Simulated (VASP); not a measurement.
# MoS2 in VASP: single point with PBE+D3(BJ)

Aim: the single point of MoS2 with PBE+D3(BJ).

Everything below comes from runs of VASP 6.6.1. Logs are shortened: lines on timing, memory, paths and dates and some standing lists are left out, and cuts for length are marked.

## (1) The cell of the first run

The cell holds a slab with vacuum, 6 atoms: a = 3.135 Å, b = 3.135 Å, c = 23.938 Å, α = 90.00°, β = 90.00°, γ = 120.00°.

## (2) Single point, PBE+D3(BJ) (layers slid over each other)

INCAR

```
SYSTEM = MoS2
PREC = Accurate ; ENCUT = 400
EDIFF = 1E-6 ; ISMEAR = 0
SIGMA = 0.1 ; LREAL = .False.
LASPH = .True. ; NELM = 120
ALGO = Normal ; ISIF = 2
LWAVE = .False. ; LCHARG = .False.
LDIPOL = .True. ; IDIPOL = 3
DIPOL = 0.5 0.5 0.395 ; GGA = PE
IVDW = 12 ; NBANDS = 35
GGA_COMPAT = .False. ; NELMDL = -8
```

KPOINTS

```
regular mesh
0
Gamma
  12 12 1
  0 0 0
```

POSCAR

```
MoS2
1.0
    3.1346592610      0.0000000000      0.0000000000
   -1.5673296305      2.7146945522      0.0000000000
    0.0000000000      0.0000000000     23.9375766573
S Mo
4 2
Direct
    0.0000000000      0.0000000000      0.1879889541
    0.3333333333      0.6666666667      0.3224548767
    1.0000000000      0.0000000000      0.4669974947
    0.6666666667     -0.6666666667      0.6014634173
    0.6666666667      0.3333333333      0.2552219154
    0.3333333333     -0.3333333333      0.5342304560
```

Potentials or basis: VASP PAW PBE potentials, release 64 (S, Mo_sv).

Command:

```bash
cat potpaw_PBE.64/S/POTCAR potpaw_PBE.64/Mo_sv/POTCAR > POTCAR
mpirun -np 1 vasp_std > vasp.out
```

OUTCAR:

```text
SYSTEM = MoS2
   PREC = Accurate
   ENCUT = 400
   EDIFF = 1E-6
   ISMEAR = 0
   LREAL = .False.
   LASPH = .True.
   NELM = 120
   ISIF = 2
   GGA = PE
   IVDW = 12
   NELMDL = -8
 IVDW          = 12

 ion  position               nearest neighbor table
   1  0.000  0.000  0.188-   5 2.42   5 2.42   5 2.42
   2  0.333  0.667  0.322-   5 2.42   5 2.42   5 2.42
   3  0.000  0.000  0.467-   6 2.42   6 2.42   6 2.42
   4  0.667  0.333  0.601-   6 2.42   6 2.42   6 2.42
   5  0.667  0.333  0.255-   2 2.42   1 2.42   2 2.42   1 2.42   1 2.42   2 2.42
   6  0.333  0.667  0.534-   4 2.42   3 2.42   4 2.42   3 2.42   3 2.42   4 2.42

  LATTYP: Found a hexagonal cell.
 ALAT       =     3.1346592610
 C/A-ratio  =     7.6364206327

  Lattice vectors:

 A1 = (   3.1346592610,   0.0000000000,   0.0000000000)
 A2 = (  -1.5673296305,   2.7146945522,   0.0000000000)
 A3 = (   0.0000000000,   0.0000000000,  23.9375766573)

Analysis of symmetry for initial positions (statically):
=====================================================================
 Subroutine PRICEL returns:
 Original cell was already a primitive cell.

 Routine SETGRP: Setting up the symmetry group for a
 hexagonal supercell.

 Subroutine GETGRP returns: Found  6 space group operations
 (whereof  6 operations were pure point group operations)
 out of a pool of 24 trial point group operations.

The static configuration has the point symmetry C_3v.

Analysis of symmetry for dynamics (positions and initial velocities):
=====================================================================
 Subroutine PRICEL returns:
 Original cell was already a primitive cell.

 Routine SETGRP: Setting up the symmetry group for a
 hexagonal supercell.

 Subroutine GETGRP returns: Found  6 space group operations
 (whereof  6 operations were pure point group operations)
 out of a pool of 24 trial point group operations.

The dynamic configuration has the point symmetry C_3v.

 Subroutine INISYM returns: Found  6 space group operations
 (whereof  6 operations are pure point group operations),
 and found     1 'primitive' translations

----------------------------------------------------------------------------------------

                                     Primitive cell

  volume of cell :     203.7002

  direct lattice vectors                    reciprocal lattice vectors
     3.134659261  0.000000000  0.000000000     0.319013940  0.184182784  0.000000000
    -1.567329630  2.714694552  0.000000000     0.000000000  0.368365568  0.000000000
     0.000000000  0.000000000 23.937576657     0.000000000  0.000000000  0.041775323

  length of vectors
     3.134659261  3.134659261 23.937576657     0.368365568  0.368365568  0.041775323

  position of ions in fractional coordinates (direct lattice)
     0.000000000  0.000000000  0.187988954
     0.333333333  0.666666667  0.322454877
     0.000000000  0.000000000  0.466997495
     0.666666667  0.333333333  0.601463417
     0.666666667  0.333333333  0.255221915
     0.333333333  0.666666667  0.534230456

  ion indices of the primitive-cell ions
   primitive index   ion index
                 1           1
                 2           2
                 3           3
                 4           4
                 5           5
                 6           6

----------------------------------------------------------------------------------------

 KPOINTS: regular mesh

Automatic generation of k-mesh.
 Grid dimensions read from file:
 generate k-points for:   12   12    1

 Generating k-lattice:

  Cartesian coordinates                     Fractional coordinates (reciprocal lattice)
     0.026584495  0.015348565  0.000000000     0.083333333  0.000000000  0.000000000
     0.000000000  0.030697131  0.000000000     0.000000000  0.083333333  0.000000000
     0.000000000  0.000000000  0.041775323     0.000000000  0.000000000  1.000000000

  Length of vectors
     0.030697131  0.030697131  0.041775323

  Shift w.r.t. Gamma in fractional coordinates (k-lattice)
     0.000000000  0.000000000  0.000000000

 Subroutine IBZKPT returns following result:
 ===========================================

 Found     19 irreducible k-points:

 Following reciprocal coordinates:
            Coordinates               Weight
  0.000000  0.000000  0.000000      1.000000
  0.083333  0.000000  0.000000      6.000000
  0.166667  0.000000  0.000000      6.000000
  0.250000  0.000000  0.000000      6.000000
  0.333333  0.000000  0.000000      6.000000
  0.416667  0.000000  0.000000      6.000000
[... 11 lines left out ...]
  0.333333  0.250000  0.000000     12.000000
  0.333333  0.333333  0.000000      2.000000
   k-points           NKPTS =     19   k-points in BZ     NKDIM =     19   number of bands    NBANDS=     35
   number of dos      NEDOS =    301   number of ions     NIONS =      6
   total plane-waves  NPLWV =  64000
   dimension x,y,z NGX =    20 NGY =   20 NGZ =  160
   dimension x,y,z NGXF=    40 NGYF=   40 NGZF=  320
   ions per type =               4   2
   NGX,Y,Z   is equivalent  to a cutoff of  10.61, 10.61, 11.11 a.u.
   NGXF,Y,Z  is equivalent  to a cutoff of  21.21, 21.21, 22.22 a.u.
 SYSTEM =  MoS2
   PREC   = accura    normal or accurate (medium, high low for compatibility)
   ISTART =      0    job   : 0-new  1-cont  2-samecut
   ICHARG =      2    charge: 1-file 2-atom 10-const
   ISPIN  =      1    spin polarized calculation?
   LNONCOLLINEAR =      F non collinear calculations
   LSORBIT =      F    spin-orbit coupling
   LASPH  =      T    aspherical Exc in radial PAW
   ENCUT  =  400.0 eV  29.40 Ry    5.42 a.u.   5.11  5.11 39.04*2*pi/ulx,y,z
   NELM   =    120;   NELMIN=  2; NELMDL= -8     # of ELM steps
   EDIFF  = 0.1E-05   stopping-criterion for ELM
   LREAL  =      F    real-space projection
   EDIFFG = 0.1E-04   stopping-criterion for IOM
   NSW    =      0    number of steps for IOM
   IBRION =     -1    ionic relax: 0-MD 1-quasi-New 2-CG
   NFREE  =      0    steps in history (QN), initial steepest desc. (CG)
   ISIF   =      2    stress and relaxation
   ISYM   =      2    0-nonsym 1-usesym 2-fastsym
   POTIM  = 0.5000    time-step for ionic-motion
   TEBEG  =    0.0;   TEEND  =   0.0 temperature during run
   PSTRESS=    0.0 pullay stress
   NELECT =      52.0000    total number of electrons
   NUPDOWN=      -1.0000    fix difference up-down
   EMIN   =  10.00;   EMAX   =-10.00  energy-range for DOS
   EFERMI =   0.00;   METHOD = LEGACY
   ISMEAR =     0;   SIGMA  =   0.10  broadening in eV -4-tet -1-fermi 0-gaus
   EFERMI_NEDOS =   21; number of points for ismear=-14 and -15
   IALGO  =     38    algorithm
   IMIX   =      4    mixing-type and parameters
     AMIX     =   0.40;   BMIX     =  1.00
     AMIX_MAG =   1.60;   BMIX_MAG =  1.00
  volume/ion in A,a.u.               =      33.95       229.11
  Fermi-wavevector in a.u.,A,eV,Ry     =   1.038513  1.962506 14.674021  1.078510
  Thomas-Fermi vector in A             =   2.173001
   LORBIT       =      0    0 simple, 1 ext, 2 COOP (PROOUT), +10 PAW based schemes
   GGA     = PE    functional components
   LHFCALC =     F    Hartree Fock is set to
   AEXX    =    0.0000 exact exchange contribution
   IVDW    =    12    specifies the selected vdW correction
   LEPSILON=     F    determine dielectric tensor
   LRPA    =     F    only Hartree local field effects (RPA)
 non-spin polarized calculation
 Gauss-broadening in eV      SIGMA  =   0.10
  energy-cutoff  :      400.00
  volume of cell :      203.70
 maximum number of plane-waves:      3727
   NGX = 11   NGY = 11   NGZ = 79

 dipolmoment           0.000000      0.000000     -0.000052 electrons x Angstroem

 number of electron      52.0000000 magnetization

 dipolmoment           0.000000      0.000000      0.000164 electrons x Angstroem

 Free energy of the ion-electron system (eV)
  ---------------------------------------------------
  ext. energy  EPLUGINS =         0.00000000
  ---------------------------------------------------
  free energy    TOTEN  =       -41.99532745 eV

  energy without entropy =      -41.97831615  energy(sigma->0) =      -41.98682180

 E-fermi :   1.6444     XC(G=0):  -6.1763

 val. band max:        1.6300287406   @ k =   0.1667   0.1667   0.0000
 cond. band min:       1.6496911556   @ k =   0.2500   0.2500   0.0000
 fundamental gap:      0.0196624150
 Fermi energy:         1.6444353486

 k-point     1 :       0.0000    0.0000    0.0000
  band No.  band energies     occupation
      1     -60.1064      2.00000
      2     -60.1045      2.00000
      3     -34.1908      2.00000
      4     -34.1905      2.00000
      5     -34.0510      2.00000
      6     -34.0510      2.00000
[... 27 lines left out ...]
     34       4.9082      0.00000
     35       6.1658      0.00000

 k-point     2 :       0.0833    0.0000    0.0000
  band No.  band energies     occupation
      1     -60.1034      2.00000
      2     -60.1015      2.00000
      3     -34.1851      2.00000
      4     -34.1848      2.00000
      5     -34.0800      2.00000
      6     -34.0771      2.00000
[... 27 lines left out ...]
     34       4.8569      0.00000
     35       6.3233      0.00000

 k-point     3 :       0.1667    0.0000    0.0000
  band No.  band energies     occupation
      1     -60.0951      2.00000
      2     -60.0932      2.00000
      3     -34.1700      2.00000
      4     -34.1696      2.00000
      5     -34.1587      2.00000
      6     -34.1559      2.00000
[... 27 lines left out ...]
     34       4.8046      0.00000
     35       6.7612      0.00000

 k-point     4 :       0.2500    0.0000    0.0000
  band No.  band energies     occupation
      1     -60.0838      2.00000
      2     -60.0819      2.00000
      3     -34.2659      2.00000
      4     -34.2630      2.00000
      5     -34.1480      2.00000
      6     -34.1476      2.00000
[... 27 lines left out ...]
     34       4.8695      0.00000
     35       7.4355      0.00000

 k-point     5 :       0.3333    0.0000    0.0000
  band No.  band energies     occupation
      1     -60.0725      2.00000
      2     -60.0705      2.00000
      3     -34.3707      2.00000
      4     -34.3678      2.00000
      5     -34.1265      2.00000
      6     -34.1262      2.00000
[... 448 lines left out ...]
 k-point    17 :       0.2500    0.2500    0.0000
  band No.  band energies     occupation
      1     -60.0611      2.00000
      2     -60.0591      2.00000
      3     -34.3941      2.00000
      4     -34.3912      2.00000
      5     -34.2324      2.00000
      6     -34.2295      2.00000
[... 27 lines left out ...]
     34       5.8055      0.00000
     35       8.6114      0.00000

 k-point    18 :       0.3333    0.2500    0.0000
  band No.  band energies     occupation
      1     -60.0569      2.00000
      2     -60.0550      2.00000
      3     -34.3977      2.00000
      4     -34.3948      2.00000
      5     -34.2762      2.00000
      6     -34.2733      2.00000
[... 27 lines left out ...]
     34       5.5908      0.00000
     35       8.3530      0.00000

 k-point    19 :       0.3333    0.3333    0.0000
  band No.  band energies     occupation
      1     -60.0554      2.00000
      2     -60.0535      2.00000
      3     -34.3458      2.00000
      4     -34.3458      2.00000
      5     -34.3429      2.00000
      6     -34.3429      2.00000
[... 27 lines left out ...]
     34       5.1019      0.00000
     35       8.2266      0.00000

------------------------ aborting loop because EDIFF is reached ----------------------------------------

 vacuum level on the upper side and lower side of the slab       (xc-potential included)        -0.220        -0.225

 Edisp (eV)   -2.15931

 E8    (eV) :    -0.9032

  FORCE on cell =-STRESS in cart. coord.  units (eV):
  Direction    XX          YY          ZZ          XY          YZ          ZX
  --------------------------------------------------------------------------------------
  -------------------------------------------------------------------------------------
  Total      -0.40220    -0.40220    -1.11124     0.00000     0.00000     0.00000
  in kB      -3.16347    -3.16347    -8.74028     0.00000     0.00000     0.00000
  external pressure =       -5.02 kB  Pullay stress =        0.00 kB

 VOLUME and BASIS-vectors are now :
 -----------------------------------------------------------------------------
  energy-cutoff  :      400.00
  volume of cell :      203.70
      direct lattice vectors                 reciprocal lattice vectors
     3.134659261  0.000000000  0.000000000     0.319013940  0.184182784  0.000000000
    -1.567329630  2.714694552  0.000000000     0.000000000  0.368365568  0.000000000
     0.000000000  0.000000000 23.937576657     0.000000000  0.000000000  0.041775323

 POSITION                                       TOTAL-FORCE (eV/Angst)
 -----------------------------------------------------------------------------------
      0.00000      0.00000      4.50000         0.000000     -0.000000      0.028525
     -0.00000      1.80980      7.71879        -0.000000      0.000000      0.080879
      0.00000      0.00000     11.17879        -0.000000      0.000000     -0.076933
      1.56733      0.90490     14.39758         0.000000      0.000000     -0.028366
      1.56733      0.90490      6.10939         0.000000     -0.000000      0.042068
     -0.00000      1.80980     12.78818        -0.000000      0.000000     -0.046173
 -----------------------------------------------------------------------------------
    total drift:                               -0.000000     -0.000000      0.000288

  FREE ENERGIE OF THE ION-ELECTRON SYSTEM (eV)
  ---------------------------------------------------
  free  energy   TOTEN  =       -44.1546388147 eV

  energy  without entropy=      -44.1376275195  energy(sigma->0) =      -44.14613317

 vacuum level on the upper side and lower side of the slab         6.549         6.543
```

It took 2.3 min on 1 thread of Intel Xeon 8481C, shared host; peak memory 0.28 GiB.

Results:

| Item | Value |
| --- | --- |
| Free energy | -44.1546 eV |
| Largest force | 0.081 eV/Å |
| Band gap on the k mesh | zero (bands 26 and 27 overlap by 0.48 eV) |
| Dispersion energy per atom | -0.360 eV |

Forces on the atoms (eV/Å):
```
S    0.000  0.000  0.029
S    0.000  0.000  0.081
S    0.000  0.000 -0.077
S    0.000  0.000 -0.028
Mo   0.000  0.000  0.042
Mo   0.000  0.000 -0.046
```

Levels at points of the mesh, in eV from the Fermi level:
| k point | band 24 | band 25 | band 26 | band 27 | band 28 | band 29 |
| --- | --- | --- | --- | --- | --- | --- |
| (0.00, 0.00, 0.00) | -0.83 | -0.83 | -0.83 | -0.04 | -0.04 | -0.02 |
| (0.50, 0.00, 0.00) | -2.21 | -1.49 | -1.44 | 1.31 | 1.32 | 1.87 |

Caveat: the cell differs from its parent crystal (layers slid over each other).
